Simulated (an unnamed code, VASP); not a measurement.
## TaTl3P2 in VASP and in the unnamed code

```
Ta Tl P
1.0
     3.54699    0.00000    0.00000
    -1.77349    3.07178    0.00000
     0.00000    0.00000   14.10986
Ta Tl P
1 3 2
Cartesian
  0.0000 0.0000 7.0549
  0.0000 0.0000 0.0000
  0.0000 0.0000 3.3532
  0.0000 0.0000 10.7567
  0.0000 2.0479 8.5570
  1.7735 1.0239 5.5528
```

Alike in both runs: functional PBE; k mesh 12 × 12 × 4; occupations gaussian, width 0.1 eV; no spin polarisation.

The unnamed code relaxed the structure, and its values are those at the end. VASP's run is a single point on that final structure, the one shown.

|  | VASP | unnamed code |
| --- | --- | --- |
| version | VASP 6.6.1 | unnamed code |
| potentials or method | VASP PAW PBE potentials, release 64 (Ta_pv, Tl_d, P) | scalar-relativistic, plane waves, PAW |
| plane-wave cutoff (eV) | 520 | 420 |
| valence electrons in the cell | 60 | 62 |

```csv
,VASP,unnamed code,unnamed code less VASP
gap on the k mesh at the Fermi level (eV),none,none,-
pressure (GPa),0.0,0.0,+0.02
```

A gap of «none» marks a metal or a gap that the smearing closes. With one functional, cell and mesh, what is left measures potentials, basis and numerics. VASP's potentials hold 60 valence electrons a cell and the unnamed code's 62, so a difference there can come from the potentials and not from the codes.

Neither program's run includes spin-orbit coupling.

Cost of the runs:

- unnamed code: 37 s of wall time on 3 threads of an Arm Neoverse N1, started by `dft run input.yaml --threads 3 --pin off --max-ram 7680MiB --backend cpu --events-out ev --progress --plain --runs-dir out`.

Each time is that of a single run on a shared host, so it is rough. The unnamed code's time covers its whole relaxation, of 2 steps. The unnamed code was a development build.
